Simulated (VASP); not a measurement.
# GaP (Imm2) in VASP: a series of runs, part 2 of 2

VASP 6.6.1. The steps go on from the part before.

### 3 Relaxation of the atoms, PBE (strained cell)

File INCAR:

```
PREC = Accurate ; ENCUT = 450
EDIFF = 1E-7 ; ISMEAR = 0
SIGMA = 0.02 ; LREAL = False
LASPH = True ; NELM = 120
ALGO = Normal ; ISIF = 2
LWAVE = False ; LCHARG = False
GGA = PE ; IBRION = 2
NSW = 60 ; EDIFFG = -0.002
GGA_COMPAT = False ; NELMIN = 4
```

File KPOINTS:

```
Automatic mesh
0
Gamma
  8 8 8
```

File POSCAR:

```
GaP
1.0
   -0.0145073638      2.7402263853      2.7640724548
    2.7402263853     -0.0145073638      2.7640724548
    2.7257190215      2.7257190215      0.0000000000
Ga P
1 1
Direct
   -0.0007084458     -0.0007084458      0.0007084458
    0.2507084458      0.2507084458      0.2492915542
```

Potentials or basis: VASP PAW PBE potentials, release 64 (Ga_d, P).

Started as:

```sh
> cat potpaw_PBE.64/Ga_d/POTCAR potpaw_PBE.64/P/POTCAR > POTCAR
> mpirun -np 1 vasp_std > vasp.out
```

OUTCAR:

```text
PREC = Accurate
   ENCUT = 450
   EDIFF = 1E-7
   ISMEAR = 0
   LREAL = False
   LASPH = True
   NELM = 120
   ISIF = 2
   GGA = PE
   IBRION = 2
   NSW = 60
   EDIFFG = -0.002
   NELMIN = 4

 ion  position               nearest neighbor table
   1  0.999  0.999  0.001-   2 2.38   2 2.38   2 2.38   2 2.38
   2  0.251  0.251  0.249-   1 2.38   1 2.38   1 2.38   1 2.38

  LATTYP: Found a body centered orthorhombic cell.
 ALAT       =     3.8547488074
 B/A-ratio  =     1.0106447977
 C/A-ratio  =     1.4341128789

  Lattice vectors:

 A1 = (   0.0145073638,  -2.7402263853,  -2.7640724548)
 A2 = (  -0.0145073638,   2.7402263853,  -2.7640724548)
 A3 = (   2.7402263853,  -0.0145073638,   2.7640724548)

Analysis of symmetry for initial positions (statically):
=====================================================================
 Subroutine PRICEL returns:
 Original cell was already a primitive cell.

 Routine SETGRP: Setting up the symmetry group for a
 body centered orthorhombic supercell.

 Subroutine GETGRP returns: Found  4 space group operations
[... 217 lines left out ...]
 Fermi energy:         4.6088729186

 k-point     1 :       0.0000    0.0000    0.0000
  band No.  band energies     occupation
      1     -10.1138      2.00000
      2     -10.1114      2.00000
      3     -10.1108      2.00000
      4     -10.0204      2.00000
      5     -10.0191      2.00000
      6      -7.9059      2.00000
      7       4.3667      2.00000
      8       4.3774      2.00000
      9       4.4559      2.00000
     10       6.0147      0.00000
     11       8.2283      0.00000
     12       8.3126      0.00000
     13       8.3504      0.00000
[... 354 lines left out ...]
  band No.  band energies     occupation
      1     -10.1525      2.00000
      2     -10.0965      2.00000
      3     -10.0940      2.00000
      4     -10.0267      2.00000
      5     -10.0137      2.00000
      6      -7.2115      2.00000
      7       1.1324      2.00000
      8       3.2823      2.00000
      9       3.3619      2.00000
     10       7.2965      0.00000
     11       8.2925      0.00000
     12       9.9279      0.00000
     13      10.0612      0.00000

 [... further k-points ...]
[... 5 lines left out ...]
  --------------------------------------------------------------------------------------
  -------------------------------------------------------------------------------------
  Total        0.1388041      0.1388041     -0.0293348      0.1800641      0.0000000      0.0000000
  in kB        5.3576284      5.3576284     -1.1322775      6.9502050      0.0000000      0.0000000
  external PRESSURE =       3.1943264 kB  Pullay stress =       0.0000000 kB

 VOLUME and BASIS-vectors are now :
 -----------------------------------------------------------------------------
  energy-cutoff  :      450.00
  volume of cell :       41.51
      direct lattice vectors                 reciprocal lattice vectors
    -0.014507364  2.740226385  2.764072455    -0.181505744  0.181505744  0.180892508
     2.740226385 -0.014507364  2.764072455     0.181505744 -0.181505744  0.180892508
     2.725719021  2.725719021  0.000000000     0.183437836  0.183437836 -0.180892508

 POSITION                                       TOTAL-FORCE (eV/Angst)
 -----------------------------------------------------------------------------------
      2.72572      2.72572      5.52433         0.000000      0.000000      0.000074
      1.36286      1.36286      1.38585        -0.000000     -0.000000     -0.000074
 -----------------------------------------------------------------------------------
    total drift:                                0.000000      0.000000     -0.000324

  FREE ENERGIE OF THE ION-ELECTRON SYSTEM (eV)
  ---------------------------------------------------
  free  energy   TOTEN  =        -9.1232138525 eV

  energy  without entropy=       -9.1232138525  energy(sigma->0) =       -9.12321385

 reached required accuracy - stopping structural energy minimisation
```

CONTCAR:

```text
GaP
   1.00000000000000
    -0.0145073638000000    2.7402263853000002    2.7640724548000000
     2.7402263853000002   -0.0145073638000000    2.7640724548000000
     2.7257190214999998    2.7257190214999998    0.0000000000000000
  Ga              P
     1     1
Direct
     0.9993103284828778    0.9993103284828778    0.0006896715171222
     0.2506896715171222    0.2506896715171222    0.2493103284828778

  0.00000000E+00  0.00000000E+00  0.00000000E+00
  0.00000000E+00  0.00000000E+00  0.00000000E+00
```

Run time: 94 s. Hardware: 1 thread of Intel Xeon 8259CL, shared host; peak memory 0.18 GiB.

What came out:

```yaml
Free_energy: -9.1232 eV
Energy_gained_by_relaxing: 0.0 meV/atom
Ionic_steps: 2
Pressure_after_relaxing: 0.3 GPa
Band_gap_on_the_k_mesh: 1.49 eV (least direct gap 1.56 eV)
```

Final structure:
```xyz
2
Lattice="-0.0145 2.7402 2.7641 2.7402 -0.0145 2.7641 2.7257 2.7257 0.0000" Properties=species:S:1:pos:R:3 pbc="T T T"
Ga    2.7257    2.7257    5.5243
P     1.3629    1.3629    1.3858
```

Levels at points of the mesh, in eV from the valence-band top:
```
           k point  band 7  band 8  band 9  band 10  band 11  band 12
(0.00, 0.00, 0.00)   -0.09   -0.08    0.00     1.56     3.77     3.86
(0.50, 0.00, 0.00)   -6.56   -1.16   -1.06     1.59     4.65     4.75
(0.50, 0.50, 0.00)   -6.73   -2.67   -2.55     1.65     1.88    10.33
(0.00, 0.00, 0.50)   -6.54   -1.18   -1.14     1.49     4.63     4.66
(0.50, 0.00, 0.50)   -6.67   -2.67   -2.67     1.63     1.76    10.33
```

Caveat: the cell differs from its parent crystal (strained cell). A k mesh can miss the band edges.
